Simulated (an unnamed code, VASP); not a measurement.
# One calculation of In3As, two programs

The input INCAR:

```
SYSTEM = In3As
  PREC = Accurate
  ENCUT = 520
  EDIFF = 1E-6
  ISMEAR = 0
  SIGMA = 0.15
  LREAL = .FALSE.
  LASPH = .TRUE.
  NELM = 100
  ALGO = Fast
  ISIF = 2
  LWAVE = .FALSE.
  LCHARG = .FALSE.
  GGA = PS
  IVDW = 12
  NBANDS = 30
```

File KPOINTS:

```
Automatic mesh
0
G
  10 10 10
  0 0 0
```

The input POSCAR:

```
In3As
1.0
    4.5024438172      0.0000000000      0.0000000000
    0.0000000000      4.5024438172      0.0000000000
    0.0000000000      0.0000000000      4.5024438172
In As
3 1
Direct
    0.0424033788      0.5424033788      0.5000000000
    0.5000000000      0.0000000000      0.5000000000
    0.5000000000      0.5000000000      0.0000000000
    0.0000000000      0.0000000000      0.0000000000
```

Input for the unnamed code:

```yaml
crystal:
  lattice:
    - [4.5024438172, 0.0, 0.0]
    - [0.0, 4.5024438172, 0.0]
    - [0.0, 0.0, 4.5024438172]
  atoms:
    - { symbol: In, position: [0.0424033788, 0.5424033788, 0.5] }
    - { symbol: In, position: [0.5, 0.0, 0.5] }
    - { symbol: In, position: [0.5, 0.5, 0.0] }
    - { symbol: As, position: [0.0, 0.0, 0.0] }
basis:
  ecutwfc: 420
kpoints:
  mp_grid: { grid: [10, 10, 10] }
hamiltonian:
  xc: pbesol
  dispersion: d3bj
scf:
  occupations: { method: gaussian, width: 0.15 }
output:
  forces: true
  stress: true
  eigenvalues: true
```

Alike in both runs: task single point; functional PBEsol; dispersion D3(BJ); k mesh 10 × 10 × 10; occupations gaussian, width 0.15 eV; no spin polarisation.

```csv
,VASP,unnamed code
version,VASP 6.6.1,unnamed code
potentials or method,"VASP PAW PBE potentials, release 64 (In_d, As)","scalar-relativistic, plane waves, PAW"
plane-wave cutoff (eV),520,420
valence electrons in the cell,44,54
```

The unnamed code gave:

| Item | Value |
| --- | --- |
| gap on the k mesh at the Fermi level (eV) | none |
| pressure (GPa) | 0.6 |
| traceless stress, the component that is largest in VASP (GPa) | 0.49 |
| rms of the force components (eV/Å) | 0.344 |

Task: What did VASP give for the same quantities?

Result: gap on the k mesh at the Fermi level (eV): none; pressure (GPa): 0.7; traceless stress, the component that is largest in VASP (GPa): 0.49; rms of the force components (eV/Å): 0.346.

VASP's potentials were made for PBE, not for PBEsol. Atom by atom the forces differ by 0.002 eV/Å (rms over components). A gap of «none» marks a metal or a gap that the smearing closes. VASP's potentials hold 44 valence electrons a cell and the unnamed code's 54, so a difference there can come from the potentials and not from the codes.

Run times:

- unnamed code: 142 s of wall time on 1 thread of an Intel Xeon at 2.5 GHz (Skylake/Cascade Lake), started by `dft run input.yaml --threads 1 --pin off --max-ram 2560MiB --backend cpu --events-out ev --progress --plain --runs-dir out`.

Each time is that of a single run on a host shared with other jobs, which can slow it. A time includes anything else that the run computed. The unnamed code was a development build.
